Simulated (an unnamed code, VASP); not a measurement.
Cu in VASP and in the unnamed code

File INCAR:

```
SYSTEM = Cu
  PREC = Accurate
  ENCUT = 520
  EDIFF = 1E-7
  ISMEAR = 0
  SIGMA = 0.15
  LREAL = .FALSE.
  LASPH = .TRUE.
  NELM = 80
  ALGO = Fast
  ISIF = 2
  LWAVE = .FALSE.
  LCHARG = .FALSE.
  GGA = PE
  NBANDS = 18
```

Contents of KPOINTS:

```
Automatic mesh
0
G
  14 14 10
  0 0 0
```

POSCAR

```
Cu
1.0
    0.0000000000     -1.8148741278     -1.8148741278
    0.0000000000      1.8148741278     -1.8148741278
    3.6297482556      0.0000000000      0.0000000000
Cu
2
Direct
    0.4471168763      0.4644734244      0.4273031795
    0.0528831237      0.0355265756      0.0726968205
```

Input for the unnamed code:

```yaml
crystal:
  lattice:
    - [0.0, -1.8148741278, -1.8148741278]
    - [0.0, 1.8148741278, -1.8148741278]
    - [3.6297482556, 0.0, 0.0]
  atoms:
    - { symbol: Cu, position: [0.4471168763, 0.4644734244, 0.4273031795] }
    - { symbol: Cu, position: [0.0528831237, 0.0355265756, 0.0726968205] }
basis:
  ecutwfc: 420
kpoints:
  mp_grid: { grid: [14, 14, 10] }
hamiltonian:
  xc: pbe
scf:
  occupations: { method: gaussian, width: 0.15 }
output:
  forces: true
  stress: true
  eigenvalues: true
```

Alike in both runs: task single point; functional PBE; k mesh 14 × 14 × 10; occupations gaussian, width 0.15 eV; no spin polarisation.

```csv
,VASP,unnamed code
version,VASP 6.6.1,unnamed code
potentials or method,"VASP PAW PBE potentials, release 64 (Cu)","scalar-relativistic, plane waves, PAW"
plane-wave cutoff (eV),520,420
valence electrons in the cell,22,38
```

|  | VASP | unnamed code | unnamed code less VASP |
| --- | --- | --- | --- |
| gap on the k mesh at the Fermi level (eV) | none | none | - |
| rms of the force components (eV/Å) | 3.955 | 3.942 | -0.0129 |

Atom by atom the forces differ by 0.014 eV/Å (rms over components). A gap of «none» marks a metal or a gap that the smearing closes. VASP's potentials hold 22 valence electrons a cell and the unnamed code's 38, so a difference there can come from the potentials and not from the codes.

How long it took:

|  | VASP | unnamed code |
| --- | --- | --- |
| wall time | not given | 8.4 s |
| run on | 1 core | 1 thread |
| processor | Intel Xeon 6975P-C (Granite Rapids) | AMD EPYC 9R45 (Zen 5) |
| launch command | `mpirun -np 1 vasp_std > vasp.out` | `dft run input.yaml --threads 1 --pin off --max-ram 2560MiB --backend cpu --events-out ev --progress --plain --runs-dir out` |

Each time is that of a single run on a host shared with other jobs, which can slow it. A time includes anything else that the run computed. The unnamed code was a development build.
